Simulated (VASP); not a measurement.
# Au (Fm-3m) in VASP: a series of runs, part 2 of 2

VASP 6.6.1.

## Step 4: Relaxation of cell and atoms, PBEsol

Input file INCAR:

```
PREC     = Accurate       # precision mode
ENCUT    = 500            # plane-wave cutoff, eV
EDIFF    = 1E-7           # SCF threshold, eV
ISMEAR   = -1             # smearing method
SIGMA    = 0.15           # smearing width, eV
LREAL    = False          # projectors in reciprocal space
LASPH    = True           # aspherical terms in the spheres
NELM     = 120            # most SCF steps
ALGO     = Normal         # electronic algorithm
ISIF     = 3              # what is computed and relaxed
LWAVE    = False          # write WAVECAR
LCHARG   = False          # write CHGCAR
GGA      = PS             # functional
IBRION   = 2              # ionic algorithm
NSW      = 80             # ionic steps
EDIFFG   = -0.001         # ionic threshold
GGA_COMPAT= False        
NELMIN   = 4
```

Input file KPOINTS:

```
Automatic mesh
0
Gamma
  16 16 16
```

Input file POSCAR:

```
Au
1.0
    0.0000000000      2.0413180748      2.0413180748
    2.0413180748      0.0000000000      2.0413180748
    2.0413180748      2.0413180748      0.0000000000
Au
1
Direct
    0.0000000000      0.0000000000      0.0000000000
```

Potentials or basis: VASP PAW PBE potentials, release 64 (Au).

The run is started by

```sh
$ cat potpaw_PBE.64/Au/POTCAR > POTCAR
$ mpirun -np 1 vasp_std > vasp.out
```

OUTCAR:

```text
PREC = Accurate
   ENCUT = 500
   EDIFF = 1E-7
   ISMEAR = -1
   LREAL = False
   LASPH = True
   NELM = 120
   ISIF = 3
   GGA = PS
   IBRION = 2
   NSW = 80
   EDIFFG = -0.001
   NELMIN = 4

 ion  position               nearest neighbor table
   1  0.000  0.000  0.000-

  LATTYP: Found a face centered cubic cell.
 ALAT       =     4.0826361496

  Lattice vectors:

 A1 = (   0.0000000000,   2.0413180748,   2.0413180748)
 A2 = (   2.0413180748,   0.0000000000,   2.0413180748)
 A3 = (   2.0413180748,   2.0413180748,   0.0000000000)

Analysis of symmetry for initial positions (statically):
=====================================================================
 Subroutine PRICEL returns:
 Original cell was already a primitive cell.

 Routine SETGRP: Setting up the symmetry group for a
 face centered cubic supercell.

 Subroutine GETGRP returns: Found 48 space group operations
 (whereof 48 operations were pure point group operations)
 out of a pool of 48 trial point group operations.

The static configuration has the point symmetry O_h .

[... 167 lines left out ...]
  Total       -0.0195533     -0.0195533     -0.0195533     -0.0000000      0.0000000      0.0000000
  in kB       -1.8414843     -1.8414843     -1.8414843     -0.0000000      0.0000000      0.0000000
  external PRESSURE =      -1.8414843 kB  Pullay stress =       0.0000000 kB
[... 57 lines left out ...]
--------------------------------------- Ionic step        3  -------------------------------------------

 number of electron      11.0000000 magnetization

 Free energy of the ion-electron system (eV)
  ---------------------------------------------------
  ext. energy  EPLUGINS =         0.00000000
  ---------------------------------------------------
  free energy    TOTEN  =        -3.93442518 eV

  energy without entropy =       -3.91327997  energy(sigma->0) =       -3.92385258

 E-fermi :   9.3211     XC(G=0): -12.9019

 val. band max:        9.3036440102   @ k =   0.5000   0.3125   0.1250
 cond. band min:       9.3387483530   @ k =   0.5000   0.1875   0.0625
 fundamental gap:      0.0351043428
 Fermi energy:         9.3210565266

 k-point     1 :       0.0000    0.0000    0.0000
  band No.  band energies     occupation
      1      -0.6257      2.00000
      2       4.6292      2.00000
      3       4.6292      2.00000
      4       4.6292      2.00000
      5       6.1665      2.00000
      6       6.1665      2.00000
      7      23.8214      0.00000
      8      27.8321      0.00000
      9      27.8321      0.00000
[... 265 lines left out ...]
 k-point    24 :      -0.0625    0.0625    0.0000
  band No.  band energies     occupation
      1      -0.2649      2.00000
      2       4.4958      2.00000
      3       4.7422      2.00000
      4       4.7771      2.00000
      5       6.0399      2.00000
      6       6.1918      2.00000
      7      24.2257      0.00000
      8      26.1093      0.00000
      9      27.6141      0.00000

 [... further k-points ...]

------------------------ aborting loop because EDIFF is reached ----------------------------------------

  FORCE on cell =-STRESS in cart. coord.  units (eV):
  Direction    XX          YY          ZZ          XY          YZ          ZX
  --------------------------------------------------------------------------------------
  -------------------------------------------------------------------------------------
  Total        0.0007054      0.0007054      0.0007054      0.0000000      0.0000000      0.0000000
  in kB        0.0665089      0.0665089      0.0665089      0.0000000      0.0000000      0.0000000
  external PRESSURE =       0.0665089 kB  Pullay stress =       0.0000000 kB
[... 16 lines left out ...]
  FREE ENERGIE OF THE ION-ELECTRON SYSTEM (eV)
  ---------------------------------------------------
  free  energy   TOTEN  =        -3.9344251797 eV

  energy  without entropy=       -3.9132799731  energy(sigma->0) =       -3.92385258

 reached required accuracy - stopping structural energy minimisation
```

OSZICAR:

```text
N       E                     dE             d eps       ncg     rms          rms(c)
DAV:   1     0.383759588189E+02    0.38376E+02   -0.56956E+03  2922   0.104E+03
DAV:   2    -0.396587393051E+01   -0.42342E+02   -0.39355E+02  2725   0.192E+02
DAV:   3    -0.427424732794E+01   -0.30837E+00   -0.30819E+00  3115   0.174E+01
DAV:   4    -0.427502048203E+01   -0.77315E-03   -0.77314E-03  2959   0.897E-01
[... 16 lines left out ...]
DAV:   1    -0.393480519780E+01   -0.40865E-03   -0.79169E-03  2650   0.100E+00    0.116E-01
DAV:   2    -0.393444266550E+01    0.36253E-03   -0.12245E-03  2634   0.341E-01    0.487E-02
DAV:   3    -0.393442621853E+01    0.16447E-04   -0.74597E-05  2680   0.799E-02    0.348E-02
DAV:   4    -0.393442518296E+01    0.10356E-05   -0.27194E-06  2781   0.143E-02    0.525E-04
DAV:   5    -0.393442517969E+01    0.32687E-08   -0.50736E-08  1806   0.223E-03
   3 F= -.39344252E+01 E0= -.39238526E+01  d E =-.108713E-04
```

CONTCAR:

```text
Au
   1.00000000000000
    -0.0000000000000000    2.0405850706132429    2.0405850706132429
     2.0405850706132429    0.0000000000000000    2.0405850706132429
     2.0405850706132429    2.0405850706132429   -0.0000000000000000
  Au
     1
Direct
     0.0000000000000000    0.0000000000000000    0.0000000000000000

  0.00000000E+00  0.00000000E+00  0.00000000E+00
```

It took 31 s on 1 thread of Intel Xeon 8481C, shared host; peak memory 0.16 GiB.

Results:

| Quantity | Value |
| --- | --- |
| Free energy | -3.9344 eV |
| Relaxed volume | 16.99 Å³/atom |
| Relaxed cell | a = 2.886 Å, b = 2.886 Å, c = 2.886 Å, α = 60.00°, β = 60.00°, γ = 60.00° |
| Space group after relaxing (to 0.1 Å) | Fm-3m (No. 225) |
| Energy gained by relaxing | 0.0 meV/atom |
| Ionic steps | 3 |
| Pressure after relaxing | 0.0 GPa |
| Band gap on the k mesh | zero (an odd number of electrons rules out a gap without spin polarisation) |

Final structure:
```cif
data_structure
_symmetry_space_group_name_H-M 'P 1'
_symmetry_Int_Tables_number 1
_cell_length_a 2.8858
_cell_length_b 2.8858
_cell_length_c 2.8858
_cell_angle_alpha 60.000
_cell_angle_beta 60.000
_cell_angle_gamma 60.000
_cell_volume 16.99
loop_
_atom_site_label
_atom_site_type_symbol
_atom_site_fract_x
_atom_site_fract_y
_atom_site_fract_z
_atom_site_occupancy
Au1 Au 0.00000 0.00000 0.00000 1
```

Levels at points of the mesh, in eV from the Fermi level:
```
           k point  band 2  band 3  band 4  band 5  band 6  band 7  band 8  band 9
(0.00, 0.00, 0.00)   -4.69   -4.69   -4.69   -3.15   -3.15   14.50   18.51   18.51
(0.50, 0.00, 0.00)   -4.73   -4.73   -1.95   -1.95   -1.04    3.07   13.94   17.12
(0.50, 0.50, 0.00)   -6.77   -1.99   -1.62   -1.62    0.95    5.77    9.97    9.97
```

Caveat: the PAW data sets were made with another functional, which shifts forces and pressure a little; spin-orbit coupling is left out, which moves the levels of the heavy elements.

## Step 5: Summary

| task | cell | k mesh | smearing | gap on the mesh (eV) | pressure (GPa) |
| --- | --- | --- | --- | --- | --- |
| single point | a = 2.887 Å, angles 60.0°, 1 atom | 14 × 14 × 14 | gaussian 0.1 eV | none | -0.3 |
| single point | a = 2.887 Å, angles 60.0°, 1 atom | 16 × 16 × 16 | fermi-dirac 0.15 eV | none | -0.3 |
| relaxation of cell and atoms | relaxed from a = 2.887 Å, angles 60.0°, 1 atom | 16 × 16 × 16 | fermi-dirac 0.15 eV | none | 0.0 |

Alike in all rows: level PBEsol; potentials or basis VASP PAW PBE potentials, release 64 (Au); no spin polarisation; cutoff (eV) 500.

Caveats: the PAW data sets were made with another functional, which shifts forces and pressure a little; spin-orbit coupling is left out, which moves the levels of the heavy elements.

Absolute energies hang on the potentials; compare differences alone.

The gap in the log of VASP goes by the Fermi energy; the results here count the filled bands.